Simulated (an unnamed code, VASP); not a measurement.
W2C5F in VASP and in the unnamed code

INCAR

```
PREC = Accurate
ENCUT = 520
EDIFF = 1E-6
ISMEAR = 0
SIGMA = 0.1
LREAL = False
LASPH = True
NELM = 150
ALGO = Normal
ISIF = 2
LWAVE = False
LCHARG = False
ISPIN = 2
MAGMOM = 0 0 0 0 0 0 0 0
LORBIT = 11
LMAXMIX = 4
GGA = PE
NBANDS = 42
```

KPOINTS

```
regular mesh
0
Gamma
  6 6 2
```

File POSCAR:

```
W2C5F
1.0
    3.5979127300      0.0000000000      0.0000000000
    0.0000000000      3.5979127300      0.0000000000
    0.0000000000      0.0000000000      7.8885121400
W C F
2 5 1
Direct
    0.0000000000      0.0000000000      0.0000000000
    0.5000000000      0.5000000000      0.5000000000
    0.0000000000      0.5000000000      0.2623090100
    0.5000000000      0.0000000000      0.7376909900
    0.5000000000      0.0000000000      0.2623090100
    0.0000000000      0.5000000000      0.7376909900
    0.5000000000      0.5000000000      0.0000000000
    0.0000000000      0.0000000000      0.5000000000
```

Input for the unnamed code:

```yaml
crystal:
  lattice:
    - [3.59791273, 0.0, 0.0]
    - [0.0, 3.59791273, 0.0]
    - [0.0, 0.0, 7.88851214]
  atoms:
    - { symbol: W, position: [0.0, 0.0, 0.0] }
    - { symbol: W, position: [0.5, 0.5, 0.5] }
    - { symbol: C, position: [0.0, 0.5, 0.26230901] }
    - { symbol: C, position: [0.5, 0.0, 0.73769099] }
    - { symbol: C, position: [0.5, 0.0, 0.26230901] }
    - { symbol: C, position: [0.0, 0.5, 0.73769099] }
    - { symbol: C, position: [0.5, 0.5, 0.0] }
    - { symbol: F, position: [0.0, 0.0, 0.5] }
basis:
  ecutwfc: 420
kpoints:
  mp_grid: { grid: [6, 6, 2] }
hamiltonian:
  xc: pbe
scf:
  occupations: { method: gaussian, width: 0.1 }
  lower_state_search: "off"
output:
  forces: true
  stress: true
  eigenvalues: true
  populations: true
magnetization:
  spin_polarized: true
```

Change from the starting cell: species swapped into the Al5CuMo2 type (P4/mmm, No. 123).

Alike in both runs: task single point; functional PBE; k mesh 6 × 6 × 2; occupations gaussian, width 0.1 eV; collinear spin.

|  | VASP | unnamed code |
| --- | --- | --- |
| version | VASP 6.6.1 | unnamed code |
| potentials or method | VASP PAW PBE potentials, release 64 (W_sv, C, F) | scalar-relativistic, plane waves, PAW |
| plane-wave cutoff (eV) | 520 | 420 |
| valence electrons in the cell | 55 | 55 |

|  | VASP | unnamed code | unnamed code less VASP |
| --- | --- | --- | --- |
| gap on the k mesh at the Fermi level (eV) | none | none | - |
| rms of the force components (eV/Å) | 0.038 | 0.039 | +0.0007 |

Atom by atom the forces differ by 0.001 eV/Å (rms over components). A gap of «none» marks a metal or a gap that the smearing closes. The functional is the same, so the differences come from potentials, cutoffs and numerics. The unnamed code's warnings: no starting moments.

The k mesh is coarse, so the values compare programs but aren't converged. Spin-orbit coupling is off throughout.

Run times:

- unnamed code: 18 s of wall time on 1 thread of an Arm Neoverse V1, started by `dft run input.yaml --threads 1 --pin off --max-ram 2560MiB --backend cpu --events-out ev --progress --plain --runs-dir out`.

Each time is that of a single run on a shared host, so it is rough. A run may also have computed things that aren't shown. The unnamed code was a development build. These times show the scale of the cost.
